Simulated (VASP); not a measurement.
Wanted: the native input for a VASP 6.6.1 run.

```yaml
Task: single point
Functional: PBE
Potentials_or_basis: VASP PAW PBE potentials, release 64 (Ga_d, S)
Cutoff: 500 eV
k_mesh: 4 × 4 × 4
Occupations: gaussian, width 0.2 eV
Spin: no spin polarisation
Dipole_correction: no
Further_INCAR_settings: ALGO = Normal; EDIFF = 1e-06; NBANDS = 30
```

The structure of GaS5 lies in POSCAR:

```
GaS5
1.0
   -3.3886113075      3.3886113075      3.3979783374
    3.3886113075     -3.3886113075      3.3979783374
    3.3886113075      3.3886113075     -3.3979783374
Ga S
1 5
Direct
    0.5000000000      0.5000000000      0.0000000000
    0.0000000000      0.6543280142      0.6543280142
    0.0000000000      0.3456719858      0.3456719858
    0.6543280142      0.0000000000      0.6543280142
    0.3456719858      0.0000000000      0.3456719858
    0.0000000000      0.0000000000      0.0000000000
```

The cell was generated, and may not be a known phase.

These files were run (other wordings do the same):

INCAR

```
SYSTEM = GaS5
ALGO = Normal
EDIFF = 1E-6
ENCUT = 500
GGA = PE
GGA_COMPAT = .FALSE.
ISIF = 2
ISMEAR = 0
LASPH = .TRUE.
LCHARG = .FALSE.
LREAL = .FALSE.
LWAVE = .FALSE.
NBANDS = 30
NELM = 120
PREC = Accurate
SIGMA = 0.2
```

KPOINTS

```
k-points
0
G
  4 4 4
  0 0 0
```

Potentials or basis: VASP PAW PBE potentials, release 64 (Ga_d, S).

Launch:

```sh
$ cat potpaw_PBE.64/Ga_d/POTCAR potpaw_PBE.64/S/POTCAR > POTCAR
$ mpirun -np 1 vasp_std > vasp.out
```

Results of the run:

```
Pressure               : 0.1 GPa
Largest force          : 0.037 eV/Å
Band gap on the k mesh : zero (an odd number of electrons rules out a gap without spin polarisation)
```

Caveat: an odd number of electrons without spin polarisation forces a metal; a magnetic or distorted state may lie lower.

Wall time 63 s on 1 thread of Intel Xeon 8481C (shared host), peak memory 0.33 GiB.
